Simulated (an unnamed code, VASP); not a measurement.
# One calculation of PtSeS, two programs

```
Pt S Se
1.0
     3.80054    0.00000    0.00000
    -1.90027    3.29137    0.00000
     0.00000    0.00000   29.87351
Pt S Se
1 1 1
Direct
  0.00000 0.00000 0.30245
  0.33333 0.66667 0.34039
  0.66667 0.33333 0.26097
```

Change from the starting cell: strain +5.0%.

Alike in both runs: task single point; functional HSE06; k mesh 6 × 6 × 1; no spin polarisation.

```csv
,VASP,unnamed code
version,VASP 6.6.1,unnamed code
potentials or method,"VASP PAW PBE potentials, release 64 (Pt, S, Se)","plane waves, PAW"
plane-wave cutoff (eV),400,420
occupations,"gaussian, width 0.01 eV",fixed
valence electrons in the cell,22,40
```

|  | VASP | unnamed code | unnamed code less VASP |
| --- | --- | --- | --- |
| gap on the k mesh at the Fermi level (eV) | 2.20 | 2.22 | +0.013 |
| rms of the force components (eV/Å) | 0.133 | 0.124 | -0.0089 |

Atom by atom the forces differ by 0.012 eV/Å (rms over components). VASP's potentials hold 22 valence electrons a cell and the unnamed code's 40, so a difference there can come from the potentials and not from the codes. The unnamed code's warnings: stress exchange threshold loose, stress scf threshold loose.

Neither program's run includes spin-orbit coupling.

Run times:

|  | VASP | unnamed code |
| --- | --- | --- |
| wall time | not given | 51 s |
| run on | 1 core | 2 threads |
| processor | Intel Xeon 6975P-C (Granite Rapids) | AMD EPYC 7R13 (Zen 3) |
| GPUs | none | 1 NVIDIA H100 GPU |
| launch command | `mpirun -np 1 vasp_std > vasp.out` | not recorded |

Each run was timed once on a shared host, so it is rough. A run may also have computed things that aren't shown. The unnamed code was a development build.
